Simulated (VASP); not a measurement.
GaSe: single point with PBE

Crystal: GaSe.

```
Ga Se
1.0
     3.79935    0.00000    0.00000
    -1.89967    3.29033    0.00000
     0.00000    0.00000   16.12950
Ga Se
4 4
Direct
  0.33333 0.66667 0.92569
  0.66667 0.33333 0.42569
  0.33333 0.66667 0.57431
  0.66667 0.33333 0.07431
  0.33333 0.66667 0.15572
  0.66667 0.33333 0.65572
  0.33333 0.66667 0.34428
  0.66667 0.33333 0.84428
```

- Program: VASP 6.6.1
- Task: single point
- Functional: PBE
- Potentials or basis: VASP PAW PBE potentials, release 64 (Ga_d, Se)
- Cutoff: 500 eV
- k mesh: 14 × 14 × 3
- Occupations: fermi-dirac, width 0.05 eV
- Spin: no spin polarisation

The pressure is -0.1 GPa and the largest force is 0.034 eV/Å. The band gap on the k mesh is zero (bands 38 and 39 overlap by 1.35 eV).

Forces on the atoms (eV/Å):
```
Ga   0.000  0.000  0.020
Ga   0.000  0.000  0.020
Ga   0.000  0.000 -0.020
Ga   0.000  0.000 -0.020
Se   0.000  0.000  0.034
Se   0.000  0.000  0.034
Se   0.000  0.000 -0.034
Se   0.000  0.000 -0.034
```

Stress tensor (GPa, compression positive):
```
 0.27  0.00  0.00
 0.00  0.27  0.00
 0.00  0.00 -0.92
```

Levels at points of the mesh, in eV from the Fermi level:
```csv
k point,band 34,band 35,band 36,band 37,band 38,band 39,band 40,band 41,band 42,band 43
"(0.00, 0.00, 0.00)",-1.00,-1.00,-0.89,-0.89,0.34,0.72,1.62,2.07,2.45,4.43
"(0.50, 0.00, 0.00)",-2.22,-2.00,-1.99,-1.32,-1.10,-0.33,0.43,1.47,2.16,2.92
```

Wall time 10 min on 1 thread of Oxide Virtual Turin-like Processor, on a shared host, peak memory 0.47 GiB.
